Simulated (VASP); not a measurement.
# SiGe2N4 (Pm) in VASP: single point with PBE

Aim: the single point of SiGe2N4 with PBE.

All numbers are computed with VASP 6.6.1; they aren't measurements. Logs are shortened: lines on timing, memory, paths and dates and some standing lists are left out, and cuts for length are marked.

## (1) The cell of the first run

The structure is monoclinic, space group Pm (No. 6). Conventional cell: a = 7.893 Å, b = 3.020 Å, c = 7.898 Å, α = 90.00°, β = 119.96°, γ = 90.00°. Within 2.4 Å of Ge (site symmetry m) lie 4 N at 1.84 to 1.87 Å. Within 2.4 Å of Ge (site symmetry m) lie 4 N at 1.81 to 1.85 Å. Within 2.4 Å of Ge (site symmetry m) lie 4 N at 1.82 to 1.83 Å. Within 2.4 Å of Ge (site symmetry m) lie 4 N at 1.81 to 1.83 Å. Si (site symmetry m) has 4 N at 1.74 to 1.76 Å within 2.3 Å. Within 2.3 Å of Si (site symmetry m) lie 4 N at 1.73 to 1.77 Å. Within 2.4 Å of N (site symmetry m) lie 3 Ge at 1.82 to 1.84 Å. Within 2.3 Å of N (site symmetry m) lie 2 Si at 1.73 to 1.74 Å and 1 Ge at 1.83 Å.

## (2) Single point, PBE

The input, INCAR:

```
SYSTEM = SiGe2N4
PREC = Accurate
ENCUT = 520
EDIFF = 1E-6
ISMEAR = -1
SIGMA = 0.02
LREAL = .False.
LASPH = .True.
NELM = 80
ALGO = Normal
ISIF = 2
LWAVE = .False.
LCHARG = .True.
GGA = PE
LELF = .True.
LVHAR = .True.
NBANDS = 65
```

The input, KPOINTS:

```
Automatic mesh
0
Gamma
  4 8 4
  0 0 0
```

The input, POSCAR:

```
SiGe2N4
1.0
    7.8933402361      0.0000000000      0.0012397779
    0.0000000000      3.0197443835      0.0000000000
   -3.9455959155      0.0000000000      6.8418009599
Ge Si N
4 2 8
Direct
    0.6000601113      0.5000000000      0.8298296920
    0.2265423422      0.5000000000      0.4018463793
    0.1675180074      0.5000000000      0.7649326302
    0.4125327042      0.0000000000      0.1746148669
    0.8259407290      0.0000000000      0.2367123064
    0.7655634564      0.0000000000      0.5903264163
    0.3334958122      0.5000000000      0.6668900683
    0.6772019315      0.0000000000      0.3404503243
    0.6985672380      0.5000000000      0.6583879037
    0.6823555016      0.0000000000      0.9825700738
    0.0180365270      0.0000000000      0.7001236294
    0.9586604042      0.5000000000      0.3015817194
    0.2952570260      0.0000000000      0.3236952139
    0.3382682089      0.5000000000      0.0280387763
```

Potentials or basis: VASP PAW PBE potentials, release 64 (Ge_d, Si, N).

Run with:

```
$ cat potpaw_PBE.64/Ge_d/POTCAR potpaw_PBE.64/Si/POTCAR potpaw_PBE.64/N/POTCAR > POTCAR
$ mpirun -np 1 vasp_std > vasp.out
```

OUTCAR:

```text
SYSTEM = SiGe2N4
   PREC = Accurate
   ENCUT = 520
   EDIFF = 1E-6
   ISMEAR = -1
   LREAL = .False.
   LASPH = .True.
   NELM = 80
   ISIF = 2
   GGA = PE

 ion  position               nearest neighbor table
   1  0.600  0.500  0.830-  10 1.84  10 1.84   7 1.84   9 1.87
   2  0.227  0.500  0.402-  13 1.81  13 1.81   7 1.82  12 1.85
   3  0.168  0.500  0.765-   7 1.82  11 1.83  11 1.83  14 1.83
   4  0.413  0.000  0.175-  14 1.81  14 1.81  13 1.83   8 1.83
   5  0.826  0.000  0.237-   8 1.74  10 1.74  12 1.76  12 1.76   6 3.06
   6  0.766  0.000  0.590-  11 1.73   8 1.73   9 1.77   9 1.77   5 3.06
   7  0.333  0.500  0.667-   3 1.82   2 1.82   1 1.84
   8  0.677  0.000  0.340-   6 1.73   5 1.74   4 1.83
   9  0.699  0.500  0.658-   6 1.77   6 1.77   1 1.87
  10  0.682  0.000  0.983-   5 1.74   1 1.84   1 1.84
  11  0.018  0.000  0.700-   6 1.73   3 1.83   3 1.83
  12  0.959  0.500  0.302-   5 1.76   5 1.76   2 1.85
  13  0.295  0.000  0.324-   2 1.81   2 1.81   4 1.83
  14  0.338  0.500  0.028-   4 1.81   4 1.81   3 1.83

  LATTYP: Found a simple monoclinic cell.
 ALAT       =     7.8933403335
 B/A-ratio  =     0.3825686282
 C/A-ratio  =     1.0005868280
 COS(beta)  =    -0.4994346735

  Lattice vectors:

 A1 = (   7.8933402361,   0.0000000000,   0.0012397779)
 A2 = (   0.0000000000,   3.0197443835,   0.0000000000)
 A3 = (  -3.9455959155,   0.0000000000,   6.8418009599)

Analysis of symmetry for initial positions (statically):
=====================================================================
 Subroutine PRICEL returns:
 Original cell was already a primitive cell.

 Routine SETGRP: Setting up the symmetry group for a
 simple monoclinic supercell.

 Subroutine GETGRP returns: Found  2 space group operations
 (whereof  2 operations were pure point group operations)
 out of a pool of  4 trial point group operations.

The static configuration has the point symmetry C_1h.

Analysis of symmetry for dynamics (positions and initial velocities):
=====================================================================
 Subroutine PRICEL returns:
 Original cell was already a primitive cell.

 Routine SETGRP: Setting up the symmetry group for a
 simple monoclinic supercell.

 Subroutine GETGRP returns: Found  2 space group operations
 (whereof  2 operations were pure point group operations)
 out of a pool of  4 trial point group operations.

The dynamic configuration has the point symmetry C_1h.

 Subroutine INISYM returns: Found  2 space group operations
 (whereof  2 operations are pure point group operations),
 and found     1 'primitive' translations

----------------------------------------------------------------------------------------

                                     Primitive cell

  volume of cell :     163.0950

  direct lattice vectors                    reciprocal lattice vectors
     7.893340236  0.000000000  0.001239778     0.126677604  0.000000000  0.073053665
     0.000000000  3.019744383  0.000000000     0.000000000  0.331153857  0.000000000
    -3.945595916  0.000000000  6.841800960    -0.000022955  0.000000000  0.146147109

  length of vectors
     7.893340333  3.019744383  7.897972367     0.146232874  0.331153857  0.146147111

  position of ions in fractional coordinates (direct lattice)
     0.600060111  0.500000000  0.829829692
     0.226542342  0.500000000  0.401846379
     0.167518007  0.500000000  0.764932630
     0.412532704  0.000000000  0.174614867
     0.825940729  0.000000000  0.236712306
     0.765563456  0.000000000  0.590326416
     0.333495812  0.500000000  0.666890068
     0.677201932  0.000000000  0.340450324
     0.698567238  0.500000000  0.658387904
     0.682355502  0.000000000  0.982570074
     0.018036527  0.000000000  0.700123629
     0.958660404  0.500000000  0.301581719
     0.295257026  0.000000000  0.323695214
     0.338268209  0.500000000  0.028038776

  ion indices of the primitive-cell ions
   primitive index   ion index
                 1           1
                 2           2
                 3           3
                 4           4
                 5           5
                 6           6
                 7           7
                 8           8
                 9           9
                10          10
                11          11
                12          12
                13          13
                14          14

----------------------------------------------------------------------------------------

 KPOINTS: Automatic mesh

Automatic generation of k-mesh.
 Grid dimensions read from file:
 generate k-points for:    4    8    4

 Generating k-lattice:

  Cartesian coordinates                     Fractional coordinates (reciprocal lattice)
     0.031669401  0.000000000  0.018263416     0.250000000  0.000000000 -0.000000000
     0.000000000  0.041394232  0.000000000     0.000000000  0.125000000  0.000000000
    -0.000005739  0.000000000  0.036536777     0.000000000  0.000000000  0.250000000

  Length of vectors
     0.036558218  0.041394232  0.036536778

  Shift w.r.t. Gamma in fractional coordinates (k-lattice)
     0.000000000  0.000000000  0.000000000

 Subroutine IBZKPT returns following result:
 ===========================================

 Found     50 irreducible k-points:

 Following reciprocal coordinates:
            Coordinates               Weight
  0.000000  0.000000  0.000000      1.000000
  0.250000  0.000000 -0.000000      2.000000
  0.500000  0.000000 -0.000000      1.000000
  0.000000  0.125000  0.000000      2.000000
  0.250000  0.125000 -0.000000      4.000000
  0.500000  0.125000 -0.000000      2.000000
[... 16 lines left out ...]
 -0.250000  0.125000  0.250000      4.000000
 -0.000000  0.250000  0.250000      4.000000
 [... further k-points ...]
   k-points           NKPTS =     50   k-points in BZ     NKDIM =     50   number of bands    NBANDS=     65
   number of dos      NEDOS =    301   number of ions     NIONS =     14
   total plane-waves  NPLWV =  86400
   dimension x,y,z NGX =    60 NGY =   24 NGZ =   60
   dimension x,y,z NGXF=   120 NGYF=   48 NGZF=  120
   ions per type =               4   2   8
   NGX,Y,Z   is equivalent  to a cutoff of  12.64, 13.21, 12.63 a.u.
   NGXF,Y,Z  is equivalent  to a cutoff of  25.27, 26.43, 25.26 a.u.
 SYSTEM =  SiGe2N4
   PREC   = accura    normal or accurate (medium, high low for compatibility)
   ISTART =      0    job   : 0-new  1-cont  2-samecut
   ICHARG =      2    charge: 1-file 2-atom 10-const
   ISPIN  =      1    spin polarized calculation?
   LNONCOLLINEAR =      F non collinear calculations
   LSORBIT =      F    spin-orbit coupling
   LASPH  =      T    aspherical Exc in radial PAW
   ENCUT  =  520.0 eV  38.22 Ry    6.18 a.u.  14.68  5.61 14.68*2*pi/ulx,y,z
   NELM   =     80;   NELMIN=  2; NELMDL= -5     # of ELM steps
   EDIFF  = 0.1E-05   stopping-criterion for ELM
   LREAL  =      F    real-space projection
   EDIFFG = 0.1E-04   stopping-criterion for IOM
   NSW    =      0    number of steps for IOM
   IBRION =     -1    ionic relax: 0-MD 1-quasi-New 2-CG
   NFREE  =      0    steps in history (QN), initial steepest desc. (CG)
   ISIF   =      2    stress and relaxation
   ISYM   =      2    0-nonsym 1-usesym 2-fastsym
   POTIM  = 0.5000    time-step for ionic-motion
   TEBEG  =    0.0;   TEEND  =   0.0 temperature during run
   PSTRESS=    0.0 pullay stress
   NELECT =     104.0000    total number of electrons
   NUPDOWN=      -1.0000    fix difference up-down
   EMIN   =  10.00;   EMAX   =-10.00  energy-range for DOS
   EFERMI =   0.00;   METHOD = LEGACY
   ISMEAR =    -1;   SIGMA  =   0.02  broadening in eV -4-tet -1-fermi 0-gaus
   EFERMI_NEDOS =   21; number of points for ismear=-14 and -15
   IALGO  =     38    algorithm
   IMIX   =      4    mixing-type and parameters
     AMIX     =   0.40;   BMIX     =  1.00
     AMIX_MAG =   1.60;   BMIX_MAG =  1.00
  volume/ion in A,a.u.               =      11.65        78.62
  Fermi-wavevector in a.u.,A,eV,Ry     =   1.409091  2.662796 27.014874  1.985537
  Thomas-Fermi vector in A             =   2.531182
   LORBIT       =      0    0 simple, 1 ext, 2 COOP (PROOUT), +10 PAW based schemes
   GGA     = PE    functional components
   LHFCALC =     F    Hartree Fock is set to
   AEXX    =    0.0000 exact exchange contribution
   IVDW    =     0    specifies the selected vdW correction
   LEPSILON=     F    determine dielectric tensor
   LRPA    =     F    only Hartree local field effects (RPA)
 non-spin polarized calculation
  energy-cutoff  :      520.00
  volume of cell :      163.10
 maximum number of plane-waves:      4421
 NGX is ok and might be reduce to    60
   NGX = 29   NGY = 11   NGZ = 29

 number of electron     103.9999983 magnetization

 Free energy of the ion-electron system (eV)
  ---------------------------------------------------
  ext. energy  EPLUGINS =         0.00000000
  ---------------------------------------------------
  free energy    TOTEN  =      -100.75370202 eV

  energy without entropy =     -100.75370202  energy(sigma->0) =     -100.75370202

 E-fermi :   6.1367     XC(G=0): -10.8698

 val. band max:        5.6514014529   @ k =   0.5000   0.0000   0.5000
 cond. band min:       8.5929840868   @ k =   0.0000   0.0000   0.0000
 fundamental gap:      2.9415826339
 Fermi energy:         6.1367401866

 k-point     1 :       0.0000    0.0000    0.0000
  band No.  band energies     occupation
      1     -18.8893      2.00000
      2     -18.8252      2.00000
      3     -18.8053      2.00000
      4     -18.7805      2.00000
      5     -18.7619      2.00000
      6     -18.7494      2.00000
[... 1597 lines left out ...]
     63      13.2066      0.00000
     64      13.4114      0.00000

 [... further k-points ...]

 [bands above 64 left out]

------------------------ aborting loop because EDIFF is reached ----------------------------------------

  FORCE on cell =-STRESS in cart. coord.  units (eV):
  Direction    XX          YY          ZZ          XY          YZ          ZX
  --------------------------------------------------------------------------------------
  -------------------------------------------------------------------------------------
  Total        5.6191553      5.9898275      5.6380932      0.0000000      0.0000000     -0.0072479
  in kB       55.2002245     58.8415524     55.3862624      0.0000000      0.0000000     -0.0712008
  external PRESSURE =      56.4760131 kB  Pullay stress =       0.0000000 kB

 VOLUME and BASIS-vectors are now :
 -----------------------------------------------------------------------------
  energy-cutoff  :      520.00
  volume of cell :      163.10
      direct lattice vectors                 reciprocal lattice vectors
     7.893340236  0.000000000  0.001239778     0.126677604  0.000000000  0.073053665
     0.000000000  3.019744383  0.000000000     0.000000000  0.331153857  0.000000000
    -3.945595916  0.000000000  6.841800960    -0.000022955  0.000000000  0.146147109

 POSITION                                       TOTAL-FORCE (eV/Angst)
 -----------------------------------------------------------------------------------
      1.46231      1.50987      5.67827        -0.006003      0.000000      0.041369
      0.20265      1.50987      2.74963         0.039149      0.000000     -0.022861
     -1.69584      1.50987      5.23372        -0.041281      0.000000     -0.051548
      2.56730      0.00000      1.19519         0.012597      0.000000     -0.027919
      5.58546      0.00000      1.62056         0.035977      0.000000      0.026074
      3.71366      0.00000      4.03984        -0.068448      0.000000      0.012481
      0.00112      1.50987      4.56314         0.013464      0.000000      0.011613
      4.00211      0.00000      2.33013         0.059971      0.000000      0.053447
      2.91630      1.50987      4.50543         0.036962      0.000000     -0.046736
      1.50924      0.00000      6.72339         0.030642      0.000000      0.126302
     -2.62004      0.00000      4.79013        -0.117227      0.000000     -0.029499
      6.37711      1.50987      2.06455        -0.063332      0.000000     -0.016092
      1.05339      0.00000      2.21502         0.034578      0.000000     -0.027384
      2.55944      1.50987      0.19226         0.032952      0.000000     -0.049248
 -----------------------------------------------------------------------------------
    total drift:                               -0.001044      0.000000      0.000703

  FREE ENERGIE OF THE ION-ELECTRON SYSTEM (eV)
  ---------------------------------------------------
  free  energy   TOTEN  =      -100.7537020203 eV

  energy  without entropy=     -100.7537020203  energy(sigma->0) =     -100.75370202
```

Wall time 14 min (1 thread of Intel Xeon Platinum 8259CL at 2.50GHz (Skylake/Cascade Lake), shared host); peak memory 0.53 GiB.

Results:

- Free energy: -100.7537 eV
- Pressure: 5.6 GPa
- Largest force: 0.130 eV/Å
- Band gap on the k mesh: 2.94 eV

Forces in eV/Å, atoms in the order of the input:
```
Ge  -0.006  0.000  0.041
Ge   0.039  0.000 -0.023
Ge  -0.041  0.000 -0.052
Ge   0.013  0.000 -0.028
Si   0.036  0.000  0.026
Si  -0.068  0.000  0.012
N    0.013  0.000  0.012
N    0.060  0.000  0.053
N    0.037  0.000 -0.047
N    0.031  0.000  0.126
N   -0.117  0.000 -0.029
N   -0.063  0.000 -0.016
N    0.035  0.000 -0.027
N    0.033  0.000 -0.049
```

Stress tensor (GPa, compression positive):
```
 5.52  0.00 -0.01
 0.00  5.88  0.00
-0.01  0.00  5.54
```

Caveat: the cell stands under pressure. A k mesh can miss the band edges.
